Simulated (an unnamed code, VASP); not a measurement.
**Zr3TiC4 in VASP and in the unnamed code**

```
Zr Ti C
1.0
     3.27035   -4.61640    0.00000
     3.27035    4.61640    0.00000
     0.00000    0.00000    3.27947
Zr Ti C
3 1 4
Direct
  0.50000 0.50000 0.00000
  0.50000 0.00000 0.50000
  0.00000 0.50000 0.50000
  0.00000 0.00000 0.00000
  0.75502 0.24498 0.00000
  0.75947 0.75947 0.50000
  0.24053 0.24053 0.50000
  0.24498 0.75502 0.00000
```

Alike in both runs: functional PBE; k mesh 4 × 4 × 6; occupations gaussian, width 0.1 eV; no spin polarisation.

The unnamed code relaxed the structure, and its values are those at the end. VASP's run is a single point on that final structure, the one shown.

|  | VASP | unnamed code |
| --- | --- | --- |
| version | VASP 6.6.1 | unnamed code |
| potentials or method | VASP PAW PBE potentials, release 64 (Zr_sv, Ti_sv, C) | scalar-relativistic, plane waves, PAW |
| plane-wave cutoff (eV) | 520 | 420 |
| valence electrons in the cell | 64 | 64 |

The unnamed code gave:

- gap on the k mesh at the Fermi level (eV): none
- pressure (GPa): -0.2

**Question.** Estimate VASP's values.

**Answer.** gap on the k mesh at the Fermi level (eV): none; pressure (GPa): 0.0.

A gap of «none» marks a metal or a gap that the smearing closes.

Time and hardware:

|  | VASP | unnamed code |
| --- | --- | --- |
| wall time | not given | 81 s |
| run on | 1 core | 1 thread |
| processor | Intel Xeon 6975P-C (Granite Rapids) | Intel Xeon at 2.5 GHz (Skylake/Cascade Lake) |
| launch command | `mpirun -np 1 vasp_std > vasp.out` | `dft run input.yaml --threads 1 --pin off --max-ram 2560MiB --backend cpu --events-out ev --progress --plain --runs-dir out` |

Each run was timed once on a shared host, so it is rough. The unnamed code's time covers its whole relaxation, of 6 steps. The unnamed code was a development build.
